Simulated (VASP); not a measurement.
A run of VASP 6.6.1:

POSCAR

```
Cu
1.0
    2.5351631969     -0.0000000029      0.0000000000
   -1.2675815959      2.1955157327      0.0000000000
    0.0000000000      0.0000000000      4.1143018621
Cu
2
Direct
    0.3333333333      0.6666666667      0.2500000000
    0.6666666667      0.3333333333      0.7500000000
```

Contents of INCAR.step1:

```
SYSTEM = Cu
PREC     = Accurate       ! precision mode
ENCUT    = 520            ! plane-wave cutoff, eV
ISMEAR   = 1              ! smearing method
SIGMA    = 0.1            ! smearing width, eV
LREAL    = .FALSE.        ! projectors in reciprocal space
LASPH    = .TRUE.         ! aspherical terms in the spheres
NELM     = 60             ! most SCF steps
NBANDS   = 18             ! bands
GGA      = PE             ! functional
ALGO     = Normal         ! electronic algorithm
EDIFF    = 1E-4           ! SCF threshold, eV
LWAVE    = .TRUE.         ! write WAVECAR
LCHARG   = .FALSE.        ! write CHGCAR
```

INCAR.step2

```
SYSTEM = Cu
PREC     = Accurate       ! precision mode
ENCUT    = 520            ! plane-wave cutoff, eV
EDIFF    = 1E-7           ! SCF threshold, eV
ISMEAR   = 1              ! smearing method
SIGMA    = 0.1            ! smearing width, eV
LREAL    = .FALSE.        ! projectors in reciprocal space
LASPH    = .TRUE.         ! aspherical terms in the spheres
NELM     = 60             ! most SCF steps
ALGO     = Normal         ! electronic algorithm
ISIF     = 2              ! what is computed and relaxed
LWAVE    = .FALSE.        ! write WAVECAR
LCHARG   = .TRUE.         ! write CHGCAR
METAGGA  = R2SCAN         ! meta-GGA
LMIXTAU  = .TRUE.       
LELF     = .TRUE.         ! ELF
LVHAR    = .TRUE.       
NBANDS   = 18             ! bands
ISTART   = 1
```

The input KPOINTS:

```
Automatic mesh
0
G
  20 20 11
  0 0 0
```

Potentials or basis: VASP PAW PBE potentials, release 64 (Cu).

Launch:

```bash
$ cat potpaw_PBE.64/Cu/POTCAR > POTCAR
$ cp INCAR.step1 INCAR
$ mpirun -np 1 vasp_std > vasp.out
$ cp INCAR.step2 INCAR
$ mpirun -np 1 vasp_std > vasp.out
```

Hardware: 1 thread of Intel(R) Xeon(R) Platinum 8488C (Sapphire Rapids) (shared host).

Q: Estimate the wall time of this run.

A: Wall time 4.8 min on 1 thread of Intel(R) Xeon(R) Platinum 8488C (Sapphire Rapids), with other jobs on the host, peak memory 0.21 GiB. Counts: k points 264.
